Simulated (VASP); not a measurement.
Sn3PbS4:

```
CELL_PARAMETERS angstrom
-1.22198 0.01429 4.01251
-6.15594 4.02300 0.02038
-6.22894 -4.13272 -0.03149
ATOMIC_POSITIONS crystal
Sn 0.06181 0.01511 0.50069
Sn 0.39493 0.99493 0.99819
Sn 0.04995 0.49537 0.01010
Pb 0.40026 0.51262 0.50646
S 0.92687 0.71745 0.22582
S 0.60305 0.78340 0.78167
S 0.61127 0.27887 0.26490
S 0.94944 0.21334 0.72327
```

| Property | Result |
| --- | --- |
| Program | VASP 6.6.1 |
| Task | relaxation of cell and atoms |
| Functional | PBE |
| Potentials or basis | VASP PAW PBE potentials, release 64 (Sn_d, Pb_d, S) |
| Cutoff | 600 eV |
| k mesh | 4 × 2 × 2 |
| Occupations | gaussian, width 0.1 eV |
| Spin | no spin polarisation |

At the start: pressure 1.3 GPa; volume 25.33 Å³/atom.

Problem. Where does the relaxation end?

Solution. Over 14 steps the energy falls by 13.6 meV/atom and the volume is 26.07 Å³/atom (+2.9 %); space group P1 (No. 1, to 0.1 Å) before, Cm (No. 8, to 0.1 Å).

The path:
| step | energy change (eV) | largest force (eV/Å) | pressure (GPa) | volume (Å³) |
| --- | --- | --- | --- | --- |
| 1 | 0.0000 | 0.4697 | 1.28 | 202.68 |
| 2 | -0.0532 | 0.3260 | -0.60 | 208.67 |
| 3 | -0.0532 | 0.3261 | -0.60 | 208.67 |
| 4 | -0.0832 | 0.2056 | -0.31 | 207.84 |
| 5 | -0.0966 | 0.1736 | 0.10 | 206.80 |
| 6 | -0.1017 | 0.0945 | 0.02 | 207.20 |
| 7 | -0.1043 | 0.1072 | -0.08 | 207.74 |
| 8 | -0.1066 | 0.0548 | 0.15 | 207.37 |
| 9 | -0.1066 | 0.0555 | 0.16 | 207.35 |
| 10 | -0.1078 | 0.0355 | -0.05 | 208.39 |
| 11 | -0.1078 | 0.0360 | -0.05 | 208.41 |
| 12 | -0.1083 | 0.0341 | 0.01 | 208.30 |
| 13 | -0.1084 | 0.0336 | 0.04 | 208.25 |
| 14 | -0.1087 | 0.0189 | 0.00 | 208.55 |

Final structure:
```xyz
8
Lattice="-1.2002 -0.0007 4.0128 -6.2453 4.1491 -0.0564 -6.2465 -4.1496 -0.0552" Properties=species:S:1:pos:R:3 pbc="T T T"
Sn   -3.2924   -2.0431    0.1974
Sn  -12.9014   -0.0027    1.4851
Sn   -3.2825    2.0515    0.1871
Pb   -6.7671   -0.0013    1.5500
S    -7.0234    2.1150    3.7095
S   -10.4296    0.0002    2.3499
S    -4.1755   -0.0021    2.4108
S    -7.0318   -2.1224    3.7042
```

Caveat: the k points lie up to 0.46 Å⁻¹ apart in the final cell.

The PBE cell relaxation behind this (8 atoms in its input) took 13 min of wall time on one MPI rank of Intel Xeon 6975P-C (Granite Rapids). Command: `mpirun -np 1 vasp_std > vasp.out`. The host was shared with other jobs, which can slow a run.
